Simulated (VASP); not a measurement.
The system is N.

```
CELL_PARAMETERS angstrom
4.08406 0.00000 0.00000
0.00000 4.08406 0.00000
0.00000 0.00000 5.34591
ATOMIC_POSITIONS crystal
N 0.40428 0.59572 0.50000
N 0.09572 0.09572 0.00000
N 0.59572 0.40428 0.50000
N 0.90428 0.90428 0.00000
```

Base run:

```yaml
Program: VASP 6.6.1
Functional: PBE-based screened hybrid with 25 % exact exchange
Potentials_or_basis: VASP PAW PBE potentials, release 64 (N_h)
Cutoff: 1000 eV
k_mesh: 4 × 4 × 3
Occupations: fermi-dirac, width 0.05 eV
Spin: no spin polarisation
```

Its results: band gap on the k mesh 8.15 eV (least direct gap 8.35 eV); pressure -2.4 GPa; largest force 2.132 eV/Å.

Question: The run is repeated on the same cell with these changes: screening parameter from 0.6 1/Å to 0.1 1/Å. What comes out?

Answer: Band gap on the k mesh 9.63 eV (least direct gap 9.84 eV); pressure -2.9 GPa; largest force 2.502 eV/Å.

Caveats: this functional lacks dispersion, which holds the molecules together, so the pressure and a relaxed volume are unreliable; the PAW data sets were made with another functional, which shifts forces and pressure a little.

A k mesh can miss the band edges.

Time and hardware: of two timed runs behind this (inputs of 4 atoms), the shorter needed 16 min of wall time and the longer 25 min, on one MPI rank of AMD EPYC 7R43 (Zen 3) or Intel Xeon Platinum 8259CL (Skylake/Cascade Lake). Launch command: `mpirun -np 1 vasp_std > vasp.out`. The hosts were shared with other jobs, which can slow a run.
